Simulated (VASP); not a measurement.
# CaF2 (Fm-3m) in VASP: G0W0 quasiparticle levels with LDA

Aim: the G0W0 quasiparticle levels of CaF2 with LDA.

Program: VASP 6.6.1. These are calculated values, not measurements. Logs are shortened: lines on timing, memory, paths and dates and some standing lists are left out, and cuts for length are marked.

**1. The cell of the first run**

The structure is cubic, space group Fm-3m (No. 225). Conventional cell: a = 5.439 Å, b = 5.439 Å, c = 5.439 Å, α = 90.00°, β = 90.00°, γ = 90.00°. Ca (site symmetry m-3m) has 8 F at 2.36 Å within 3.1 Å. Within 3.1 Å of F (site symmetry -43m) lie 4 Ca at 2.36 Å and 6 F at 2.72 Å.

**2. G0W0 quasiparticle levels, LDA**

File POSCAR:

```
CaF2
1.0
    0.0000000000      2.7195929739      2.7195929739
    2.7195929739      0.0000000000      2.7195929739
    2.7195929739      2.7195929739      0.0000000000
Ca F
1 2
Direct
    0.0000000000      0.0000000000      0.0000000000
    0.2500000000      0.2500000000      0.2500000000
    0.7500000000      0.7500000000      0.7500000000
```

File INCAR.step1:

```
ALGO     = Normal         # electronic algorithm
EDIFF    = 1E-8           # SCF threshold, eV
ENCUT    = 500            # plane-wave cutoff, eV
ISMEAR   = 0              # smearing method
LASPH    = True           # aspherical terms in the spheres
LCHARG   = False          # write CHGCAR
LREAL    = False          # projectors in reciprocal space
LWAVE    = True           # write WAVECAR
NELM     = 60             # most SCF steps
PREC     = Accurate       # precision mode
SIGMA    = 0.01           # smearing width, eV
```

File INCAR.step2:

```
ALGO     = Exact          # electronic algorithm
EDIFF    = 1E-8           # SCF threshold, eV
ENCUT    = 500            # plane-wave cutoff, eV
ISMEAR   = 0              # smearing method
ISTART   = 1            
LASPH    = True           # aspherical terms in the spheres
LCHARG   = False          # write CHGCAR
LOPTICS  = True           # frequency-dependent dielectric function
LREAL    = False          # projectors in reciprocal space
LWAVE    = True           # write WAVECAR
NBANDS   = 42             # bands
NELM     = 1              # most SCF steps
PREC     = Accurate       # precision mode
SIGMA    = 0.01           # smearing width, eV
```

File INCAR.step3:

```
ALGO     = EVGW0          # electronic algorithm
EDIFF    = 1E-8           # SCF threshold, eV
ENCUT    = 500            # plane-wave cutoff, eV
ENCUTGW  = 60.0           # cutoff of the response function
ISMEAR   = 0              # smearing method
ISTART   = 1            
LASPH    = True           # aspherical terms in the spheres
LCHARG   = False          # write CHGCAR
LREAL    = False          # projectors in reciprocal space
LWAVE    = False          # write WAVECAR
NBANDS   = 42             # bands
NBANDSGW = 20           
NELMGW   = 1            
NOMEGA   = 48             # frequency points
PREC     = Accurate       # precision mode
PRECFOCK = Fast         
SIGMA    = 0.01           # smearing width, eV
```

File KPOINTS:

```
k-points
0
Gamma
  4 4 4
```

Potentials or basis: VASP PAW LDA potentials, release 64 (Ca_sv_GW, F_GW).

Run with:

```sh
$ cat potpaw_LDA.64/Ca_sv_GW/POTCAR potpaw_LDA.64/F_GW/POTCAR > POTCAR
$ cp INCAR.step1 INCAR
$ mpirun -np 1 vasp_std > vasp.out
$ cp INCAR.step2 INCAR
$ mpirun -np 1 vasp_std > vasp.out
$ cp INCAR.step3 INCAR
$ mpirun -np 1 vasp_std > vasp.out
```

OUTCAR:

```text
EDIFF = 1E-8
   ENCUT = 500
   ENCUTGW = 60.0
   ISMEAR = 0
   ISTART = 1
   LASPH = True
   LREAL = False
   NELMGW = 1
   PREC = Accurate
   PRECFOCK = Fast

 ion  position               nearest neighbor table
   1  0.000  0.000  0.000-   3 2.36   3 2.36   2 2.36   3 2.36   2 2.36   2 2.36   3 2.36   2 2.36

   2  0.250  0.250  0.250-   1 2.36   1 2.36   1 2.36   1 2.36
   3  0.750  0.750  0.750-   1 2.36   1 2.36   1 2.36   1 2.36

  LATTYP: Found a face centered cubic cell.
 ALAT       =     5.4391859478

  Lattice vectors:

 A1 = (   0.0000000000,   2.7195929739,   2.7195929739)
 A2 = (   2.7195929739,   0.0000000000,   2.7195929739)
 A3 = (   2.7195929739,   2.7195929739,   0.0000000000)

Analysis of symmetry for initial positions (statically):
=====================================================================
 Subroutine PRICEL returns:
 Original cell was already a primitive cell.

 Routine SETGRP: Setting up the symmetry group for a
 face centered cubic supercell.

 Subroutine GETGRP returns: Found 48 space group operations
 (whereof 48 operations were pure point group operations)
 out of a pool of 48 trial point group operations.

The static configuration has the point symmetry O_h .

Analysis of symmetry for dynamics (positions and initial velocities):
=====================================================================
 Subroutine PRICEL returns:
 Original cell was already a primitive cell.

 Routine SETGRP: Setting up the symmetry group for a
 face centered cubic supercell.

 Subroutine GETGRP returns: Found 48 space group operations
 (whereof 48 operations were pure point group operations)
 out of a pool of 48 trial point group operations.

The dynamic configuration has the point symmetry O_h .

 Subroutine INISYM returns: Found 48 space group operations
 (whereof 48 operations are pure point group operations),
 and found     1 'primitive' translations

----------------------------------------------------------------------------------------

                                     Primitive cell

  volume of cell :      40.2292

  direct lattice vectors                    reciprocal lattice vectors
     0.000000000  2.719592974  2.719592974    -0.183851041  0.183851041  0.183851041
     2.719592974  0.000000000  2.719592974     0.183851041 -0.183851041  0.183851041
     2.719592974  2.719592974  0.000000000     0.183851041  0.183851041 -0.183851041

  length of vectors
     3.846085268  3.846085268  3.846085268     0.318439344  0.318439344  0.318439344

  position of ions in fractional coordinates (direct lattice)
     0.000000000  0.000000000  0.000000000
     0.250000000  0.250000000  0.250000000
     0.750000000  0.750000000  0.750000000

  ion indices of the primitive-cell ions
   primitive index   ion index
                 1           1
                 2           2
                 3           3

----------------------------------------------------------------------------------------

 KPOINTS: k-points

Automatic generation of k-mesh.
 Grid dimensions read from file:
 generate k-points for:    4    4    4

 Generating k-lattice:

  Cartesian coordinates                     Fractional coordinates (reciprocal lattice)
    -0.045962760  0.045962760  0.045962760     0.250000000  0.000000000  0.000000000
     0.045962760 -0.045962760  0.045962760     0.000000000  0.250000000  0.000000000
     0.045962760  0.045962760 -0.045962760     0.000000000  0.000000000  0.250000000

  Length of vectors
     0.079609836  0.079609836  0.079609836

  Shift w.r.t. Gamma in fractional coordinates (k-lattice)
     0.000000000  0.000000000  0.000000000

 Subroutine IBZKPT returns following result:
 ===========================================

 Found      8 irreducible k-points:

 Following reciprocal coordinates:
            Coordinates               Weight
  0.000000  0.000000  0.000000      1.000000
  0.250000  0.000000  0.000000      8.000000
  0.500000  0.000000  0.000000      4.000000
  0.250000  0.250000  0.000000      6.000000
  0.500000  0.250000  0.000000     24.000000
 -0.250000  0.250000  0.000000     12.000000
  0.500000  0.500000  0.000000      3.000000
 -0.250000  0.500000  0.250000      6.000000
   k-points           NKPTS =      8   k-points in BZ     NKDIM =     64   number of bands    NBANDS=     42
   number of dos      NEDOS =    301   number of ions     NIONS =      3
   total plane-waves  NPLWV =  21952
   dimension x,y,z NGX =    28 NGY =   28 NGZ =   28
   dimension x,y,z NGXF=    56 NGYF=   56 NGZF=   56
   ions per type =               1   2
   NGX,Y,Z   is equivalent  to a cutoff of  12.10, 12.10, 12.10 a.u.
   NGXF,Y,Z  is equivalent  to a cutoff of  24.21, 24.21, 24.21 a.u.
 SYSTEM =  unknown system
   PREC   = accura    normal or accurate (medium, high low for compatibility)
   ISTART =      1    job   : 0-new  1-cont  2-samecut
   ICHARG =      0    charge: 1-file 2-atom 10-const
   ISPIN  =      1    spin polarized calculation?
   LNONCOLLINEAR =      F non collinear calculations
   LSORBIT =      F    spin-orbit coupling
   LASPH  =      T    aspherical Exc in radial PAW
   ENCUT  =  500.0 eV  36.75 Ry    6.06 a.u.   7.01  7.01  7.01*2*pi/ulx,y,z
   NELM   =     60;   NELMIN=  2; NELMDL=  0     # of ELM steps
   EDIFF  = 0.1E-07   stopping-criterion for ELM
   LREAL  =      F    real-space projection
   EDIFFG = 0.1E-06   stopping-criterion for IOM
   NSW    =      0    number of steps for IOM
   IBRION =     -1    ionic relax: 0-MD 1-quasi-New 2-CG
   NFREE  =      0    steps in history (QN), initial steepest desc. (CG)
   ISIF   =      0    stress and relaxation
   ISYM   =      3    0-nonsym 1-usesym 2-fastsym
   POTIM  = 0.5000    time-step for ionic-motion
   TEBEG  =    0.0;   TEEND  =   0.0 temperature during run
   PSTRESS=    0.0 pullay stress
   NELECT =      24.0000    total number of electrons
   NUPDOWN=      -1.0000    fix difference up-down
   EMIN   =  10.00;   EMAX   =-10.00  energy-range for DOS
   EFERMI =   0.00;   METHOD = LEGACY
   ISMEAR =     0;   SIGMA  =   0.01  broadening in eV -4-tet -1-fermi 0-gaus
   EFERMI_NEDOS =   21; number of points for ismear=-14 and -15
   IALGO  =     38    algorithm
   IMIX   =      4    mixing-type and parameters
     AMIX     =   0.40;   BMIX     =  1.00
     AMIX_MAG =   1.60;   BMIX_MAG =  1.00
  volume/ion in A,a.u.               =      13.41        90.49
  Fermi-wavevector in a.u.,A,eV,Ry     =   1.378155  2.604335 25.841690  1.899311
  Thomas-Fermi vector in A             =   2.503242
   LORBIT       =      0    0 simple, 1 ext, 2 COOP (PROOUT), +10 PAW based schemes
   GGA     = CA    functional components
   LHFCALC =     T    Hartree Fock is set to
   PRECFOCK=fast      Normal, Fast or Accurate (Low or Medium for compatibility)
   ENCUT4O =  -1.0   cutoff for four orbital integrals eV
   NKREDX  =     1    reduce k-point grid by
   NKREDY  =     1    reduce k-point grid by
   NKREDZ  =     1    reduce k-point grid by
   AEXX    =    1.0000 exact exchange contribution
   HFSCREEN=    0.0000 screening length (either q_TF or 0.3 A-1)
   HFSCREENC=   0.0000 screening length for correlation (either q_TF or 0.3 A-1)
   ENCUTFOCK=  -1.0 apply spherical cutoff to Coloumb kernel
   IVDW    =     0    specifies the selected vdW correction
   LEPSILON=     F    determine dielectric tensor
   LRPA    =     F    only Hartree local field effects (RPA)
   LRPAFORCE           =     F    calculate RPA forces
   ENCUTGW             =  60.0    cutoff for response function in eV
   ENCUTGWSOFT         =  48.0    soft cutoff for Coulomb kernel in GW response function in eV
   ENCUTLF             =  -1.0    cutoff for local field effects
   NELMGW              =     1    number of iterations in solving QP/BSE equation
   NELMHF              =     1    number of iterations in the inner HF iteration
   NKREDLFX            =     1    NKREDLFY  =   1   NKREDLFZ  =   1
 non-spin polarized calculation
 Gauss-broadening in eV      SIGMA  =   0.01
  energy-cutoff  :      500.00
  volume of cell :       40.23
 maximum number of plane-waves:      1036
  NGX = 16; NGY = 16; NGZ = 16
   NGX = 13   NGY = 13   NGZ = 13
 maximum number of plane-waves:        51
 NGX is ok and might be reduce to    10

 QP shifts <psi_nk| G(iteration)W_0 |psi_nk>: iteration 1
 for sc-GW calculations column KS-energies equals QP-energies in previous step
 and V_xc(KS)=  KS-energies - (<T + V_ion + V_H > + <T+V_H+V_ion>^1  + <V_x>^1)

 k-point   1 :       0.0000    0.0000    0.0000
  band No.  KS-energies  QP-energies   sigma(KS)   V_xc(KS)     V^pw_x(r,r')   Z            occupation Imag(sigma)

      1     -34.7423     -38.7814     -25.9991     -20.3036     -34.3350       0.7092       2.0000       0.7327
      2     -18.9140     -23.8959     -28.8403     -22.0730     -36.4196       0.7362       2.0000       0.8883
      3     -18.0756     -23.1677     -29.8455     -22.9845     -37.3413       0.7422       2.0000       0.8156
      4     -15.9806     -19.1459     -23.7662     -19.9186     -27.8623       0.8227       2.0000       0.2501
      5     -15.9806     -19.1459     -23.7662     -19.9186     -27.8623       0.8227       2.0000       0.2501
      6     -15.9806     -19.1459     -23.7662     -19.9186     -27.8623       0.8227       2.0000       0.2501
[... 12 lines left out ...]
     19      17.2115      19.3726      -6.4814      -8.9958      -3.0079       0.8595       0.0000      -0.1815
     20      17.2115      19.3726      -6.4814      -8.9958      -3.0079       0.8595       0.0000      -0.1815

 k-point   2 :       0.2500    0.0000    0.0000
  band No.  KS-energies  QP-energies   sigma(KS)   V_xc(KS)     V^pw_x(r,r')   Z            occupation Imag(sigma)

      1     -34.7228     -38.7636     -26.0155     -20.3230     -34.3467       0.7098       2.0000       0.7183
      2     -19.0473     -23.8502     -28.2558     -21.7330     -35.6761       0.7363       2.0000       0.8454
      3     -18.2661     -23.3088     -29.5417     -22.7369     -37.0304       0.7410       2.0000       0.8275
      4     -16.0050     -19.1738     -23.7437     -19.8911     -27.8521       0.8225       2.0000       0.2591
      5     -16.0050     -19.1738     -23.7437     -19.8911     -27.8521       0.8225       2.0000       0.2591
      6     -15.7055     -19.1107     -24.5919     -20.4638     -28.8926       0.8249       2.0000       0.3106
[... 12 lines left out ...]
     19      15.2752      17.4977      -7.6128     -10.2150      -4.2092       0.8541       0.0000      -0.1542
     20      18.4720      20.9013      -7.1913     -10.0426      -3.6073       0.8520       0.0000      -0.2274

 k-point   3 :       0.5000    0.0000    0.0000
  band No.  KS-energies  QP-energies   sigma(KS)   V_xc(KS)     V^pw_x(r,r')   Z            occupation Imag(sigma)

      1     -34.7029     -38.7593     -26.0322     -20.3424     -34.3583       0.7129       2.0000       0.7038
      2     -19.0838     -23.7276     -27.7512     -21.4665     -34.9936       0.7389       2.0000       0.7975
      3     -18.5452     -23.5793     -29.2783     -22.4727     -36.8259       0.7397       2.0000       0.8583
      4     -16.0289     -19.1978     -23.7216     -19.8642     -27.8420       0.8215       2.0000       0.2678
      5     -16.0289     -19.1978     -23.7216     -19.8642     -27.8420       0.8215       2.0000       0.2678
      6     -15.4179     -19.0152     -25.3274     -20.9780     -29.7796       0.8271       2.0000       0.3502
[... 12 lines left out ...]
     19      14.2208      17.1712     -10.6875     -14.1997      -7.1874       0.8400       0.0000      -0.1557
     20      20.1558      23.0164      -9.0028     -12.3761      -5.2499       0.8480       0.0000      -0.2773
[... 73 lines left out ...]
 k-point   7 :       0.5000    0.5000    0.0000
  band No.  KS-energies  QP-energies   sigma(KS)   V_xc(KS)     V^pw_x(r,r')   Z            occupation Imag(sigma)

      1     -34.6899     -38.7678     -26.0440     -20.3551     -34.3658       0.7168       2.0000       0.6941
      2     -19.3058     -23.8809     -27.5270     -21.2927     -34.8016       0.7339       2.0000       0.8001
      3     -18.4179     -23.4587     -29.4399     -22.6241     -36.9809       0.7396       2.0000       0.8471
      4     -16.1011     -19.2647     -23.6406     -19.7709     -27.7941       0.8175       2.0000       0.2927
      5     -16.1011     -19.2647     -23.6406     -19.7709     -27.7941       0.8175       2.0000       0.2927
      6     -15.2273     -18.8485     -25.5082     -21.1571     -29.9246       0.8323       2.0000       0.3426
[... 12 lines left out ...]
     19      15.3128      18.4127     -10.1081     -13.8613      -6.4416       0.8259       0.0000      -0.2049
     20      17.2125      20.2089      -9.0056     -12.6276      -5.2121       0.8273       0.0000      -0.2283

 k-point   8 :      -0.2500    0.5000    0.2500
  band No.  KS-energies  QP-energies   sigma(KS)   V_xc(KS)     V^pw_x(r,r')   Z            occupation Imag(sigma)

      1     -34.6899     -38.7758     -26.0437     -20.3552     -34.3659       0.7183       2.0000       0.6940
      2     -18.9262     -23.6663     -28.1504     -21.7411     -35.4633       0.7396       2.0000       0.8085
      3     -18.9262     -23.6663     -28.1504     -21.7411     -35.4633       0.7396       2.0000       0.8085
      4     -16.1043     -19.2675     -23.6332     -19.7629     -27.7882       0.8173       2.0000       0.2952
      5     -15.5979     -19.0861     -24.9144     -20.6858     -29.2905       0.8249       2.0000       0.3304
      6     -15.5979     -19.0861     -24.9144     -20.6858     -29.2905       0.8249       2.0000       0.3304
[... 12 lines left out ...]
     19      16.0838      18.8876      -9.7821     -13.1331      -6.1871       0.8367       0.0000      -0.1912
     20      16.0838      18.8876      -9.7821     -13.1331      -6.1871       0.8367       0.0000      -0.1912
```

Run time: 87 s. Hardware: 1 thread of Intel Xeon Platinum 8259CL at 2.50GHz (Skylake/Cascade Lake), shared host; peak memory 0.36 GiB.

Results:

```
Band gap on the k mesh, mean-field level : 7.00 eV, indirect (least direct gap 7.25 eV)
Quasiparticle gap                        : 10.73 eV
Least direct quasiparticle gap           : 11.03 eV
```

Caveat: the k points lie up to 0.50 Å⁻¹ apart; bands, screening cutoff and mesh are small and nothing is extrapolated, so the quasiparticle values aren't converged.
